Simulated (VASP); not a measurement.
# PtSe2 in VASP: further runs, part 3 of 3

VASP 6.6.1. Earlier steps stand in the parts before.

## 6. Single point, PBE+D3(BJ)

This run uses another cell than the first one.

INCAR

```
SYSTEM = PtSe2
ALGO = Normal ; DIPOL = 0.5 0.5 0.500
EDIFF = 1E-6 ; ENCUT = 400
GGA = PE ; GGA_COMPAT = .False.
IDIPOL = 3 ; ISIF = 2
ISMEAR = 0 ; IVDW = 12
LASPH = .True. ; LCHARG = .False.
LDIPOL = .True. ; LREAL = .False.
LWAVE = .False. ; NBANDS = 18
NELM = 120 ; NELMDL = -8
PREC = Accurate ; SIGMA = 0.1
```

KPOINTS

```
k-points
0
Gamma
  15 15 1
  0 0 0
```

POSCAR

```
PtSe2
1.0
    3.5660000000      0.0000000000      0.0000000000
   -1.7830000000      3.0882465899      0.0000000000
    0.0000000000      0.0000000000     32.0000000000
Pt Se
1 2
Direct
    0.0000000000      0.0000000000      0.5000000000
    0.3333333333      0.6666666667      0.5446562500
    0.3333333333      0.6666666667      0.4553437500
```

Potentials or basis: VASP PAW PBE potentials, release 64 (Pt, Se).

On the command line:

```
$ cat potpaw_PBE.64/Pt/POTCAR potpaw_PBE.64/Se/POTCAR > POTCAR
$ mpirun -np 1 vasp_std > vasp.out
```

OUTCAR:

```text
SYSTEM = PtSe2
   EDIFF = 1E-6
   ENCUT = 400
   GGA = PE
   ISIF = 2
   ISMEAR = 0
   IVDW = 12
   LASPH = .True.
   LREAL = .False.
   NELM = 120
   NELMDL = -8
   PREC = Accurate
 IVDW          = 12

 ion  position               nearest neighbor table
   1  0.000  0.000  0.500-   2 2.51   3 2.51   2 2.51   3 2.51   2 2.51   3 2.51
   2  0.333  0.667  0.545-   1 2.51   1 2.51   1 2.51
   3  0.333  0.667  0.455-   1 2.51   1 2.51   1 2.51

  LATTYP: Found a hexagonal cell.
 ALAT       =     3.5660000000
 C/A-ratio  =     8.9736399327

  Lattice vectors:

 A1 = (   3.5660000000,   0.0000000000,   0.0000000000)
 A2 = (  -1.7830000000,   3.0882465899,   0.0000000000)
 A3 = (   0.0000000000,   0.0000000000,  32.0000000000)

Analysis of symmetry for initial positions (statically):
=====================================================================
 Subroutine PRICEL returns:
 Original cell was already a primitive cell.

 Routine SETGRP: Setting up the symmetry group for a
 hexagonal supercell.

 Subroutine GETGRP returns: Found 12 space group operations
 (whereof 12 operations were pure point group operations)
 out of a pool of 24 trial point group operations.

The static configuration has the point symmetry D_3h.

Analysis of symmetry for dynamics (positions and initial velocities):
=====================================================================
 Subroutine PRICEL returns:
 Original cell was already a primitive cell.

 Routine SETGRP: Setting up the symmetry group for a
 hexagonal supercell.

 Subroutine GETGRP returns: Found 12 space group operations
 (whereof 12 operations were pure point group operations)
 out of a pool of 24 trial point group operations.

The dynamic configuration has the point symmetry D_3h.

 Subroutine INISYM returns: Found 12 space group operations
 (whereof 12 operations are pure point group operations),
 and found     1 'primitive' translations

----------------------------------------------------------------------------------------

[... 123 lines left out ...]
   LEPSILON=     F    determine dielectric tensor
   LRPA    =     F    only Hartree local field effects (RPA)
 non-spin polarized calculation
 Gauss-broadening in eV      SIGMA  =   0.10
  energy-cutoff  :      400.00
  volume of cell :      352.41
 maximum number of plane-waves:      6440
 NGX is ok and might be reduce to    24
   NGX = 11   NGY = 11   NGZ =105

 dipolmoment           0.000000      0.000000      0.000000 electrons x Angstroem

 number of electron      21.9999996 magnetization

 dipolmoment           0.000000      0.000000     -0.000000 electrons x Angstroem

 Free energy of the ion-electron system (eV)
  ---------------------------------------------------
  ext. energy  EPLUGINS =         0.00000000
  ---------------------------------------------------
  free energy    TOTEN  =       -12.83525039 eV

  energy without entropy =      -12.82605923  energy(sigma->0) =      -12.83065481

 E-fermi :  -2.6894     XC(G=0):  -2.2741

 val. band max:       -2.7059263240   @ k =   0.1333   0.0000   0.0000
 cond. band min:      -2.6824589397   @ k =   0.2000   0.0000   0.0000
 fundamental gap:      0.0234673844
 Fermi energy:        -2.6893640933

 k-point     1 :       0.0000    0.0000    0.0000
  band No.  band energies     occupation
      1     -18.3158      2.00000
      2     -16.4013      2.00000
      3      -9.4894      2.00000
      4      -8.1009      2.00000
      5      -8.1009      2.00000
      6      -7.3637      2.00000
[... 481 lines left out ...]
      5      -8.1852      2.00000
      6      -7.1565      2.00000
[... 10 lines left out ...]
     17       4.6375      0.00000
     18       5.2307      0.00000

 [... further k-points ...]

------------------------ aborting loop because EDIFF is reached ----------------------------------------

 vacuum level on the upper side and lower side of the slab       (xc-potential included)        -0.122        -0.122

 Edisp (eV)   -0.94906

 E8    (eV) :    -0.4346

  FORCE on cell =-STRESS in cart. coord.  units (eV):
  Direction    XX          YY          ZZ          XY          YZ          ZX
  --------------------------------------------------------------------------------------
  -------------------------------------------------------------------------------------
  Total       2.07849     2.07849     2.76748     0.00000     0.00000     0.00000
  in kB       9.44962     9.44962    12.58205     0.00000     0.00000     0.00000
  external pressure =       10.49 kB  Pullay stress =        0.00 kB

 VOLUME and BASIS-vectors are now :
 -----------------------------------------------------------------------------
  energy-cutoff  :      400.00
  volume of cell :      352.41
      direct lattice vectors                 reciprocal lattice vectors
     3.566000000  0.000000000  0.000000000     0.280426248  0.161904170  0.000000000
    -1.783000000  3.088246590  0.000000000     0.000000000  0.323808339  0.000000000
     0.000000000  0.000000000 32.000000000     0.000000000  0.000000000  0.031250000

 POSITION                                       TOTAL-FORCE (eV/Angst)
 -----------------------------------------------------------------------------------
      0.00000      0.00000     16.00000        -0.000000      0.000000      0.000000
     -0.00000      2.05883     17.42900         0.000000      0.000000      0.978186
     -0.00000      2.05883     14.57100         0.000000      0.000000     -0.978186
 -----------------------------------------------------------------------------------
    total drift:                                0.000001     -0.000000     -0.000000

  FREE ENERGIE OF THE ION-ELECTRON SYSTEM (eV)
  ---------------------------------------------------
  free  energy   TOTEN  =       -13.7843064961 eV

  energy  without entropy=      -13.7751153412  energy(sigma->0) =      -13.77971092

 vacuum level on the upper side and lower side of the slab         1.834         1.834
```

stdout:

```text
POSCAR found type information on POSCAR PtSe
 POSCAR found :  2 types and       3 ions
 scaLAPACK will be used
 LDA part: xc-table for (Slater+PW92), standard interpolation
 POSCAR, INCAR and KPOINTS ok, starting setup
 FFT: planning ... GRIDC
 FFT: planning ... GRID_SOFT
 FFT: planning ... GRID
 WAVECAR not read
 entering main loop
```

Wall time 3 min (1 thread of Intel Xeon (Emerald Rapids), shared host); peak memory 0.42 GiB.

Results:

```
Free energy                : -13.7843 eV
Largest force              : 0.978 eV/Å
Band gap on the k mesh     : zero (bands 11 and 12 overlap by 0.89 eV)
Dispersion energy per atom : -0.316 eV
```

Forces in eV/Å, atoms in the order of the input:
```
Pt   0.000  0.000  0.000
Se   0.000  0.000  0.978
Se   0.000  0.000 -0.978
```

Levels at points of the mesh, in eV from the Fermi level:
| k point | band 8 | band 9 | band 10 | band 11 | band 12 | band 13 | band 14 | band 15 |
| --- | --- | --- | --- | --- | --- | --- | --- | --- |
| (0.00, 0.00, 0.00) | -2.67 | -1.60 | 0.60 | 0.60 | 0.88 | 0.88 | 2.68 | 4.17 |

Caveat: spin-orbit coupling is left out, which moves the levels of the heavy elements.

## 7. Summary

| cell | gap on the mesh (eV) | largest force (eV/Å) |
| --- | --- | --- |
| a = 3.661, b = 3.661, c = 32.000 Å, angles 90.0, 90.0, 120.0°, 3 atoms, atomic positions A | none | 1.03 |
| a = 3.613, b = 3.613, c = 32.000 Å, angles 90.0, 90.0, 120.0°, 3 atoms, atomic positions B | none | 0.30 |
| a = 3.518, b = 3.518, c = 32.000 Å, angles 90.0, 90.0, 120.0°, 3 atoms, atomic positions C | none | 0.67 |
| a = 3.518, b = 3.518, c = 32.000 Å, angles 90.0, 90.0, 120.0°, 3 atoms, atomic positions D | none | 1.03 |
| a = 3.566, b = 3.566, c = 32.000 Å, angles 90.0, 90.0, 120.0°, 3 atoms, atomic positions E | none | 0.98 |

Alike in all rows: task single point; level PBE+D3(BJ); potentials or basis VASP PAW PBE potentials, release 64 (Pt, Se); no spin polarisation; k mesh 15 × 15 × 1; cutoff (eV) 400; smearing gaussian 0.1 eV.

Caveats: spin-orbit coupling is left out, which moves the levels of the heavy elements.

Absolute energies hang on the potentials; compare differences alone.

The gap in the log of VASP goes by the Fermi energy; the results here count the filled bands.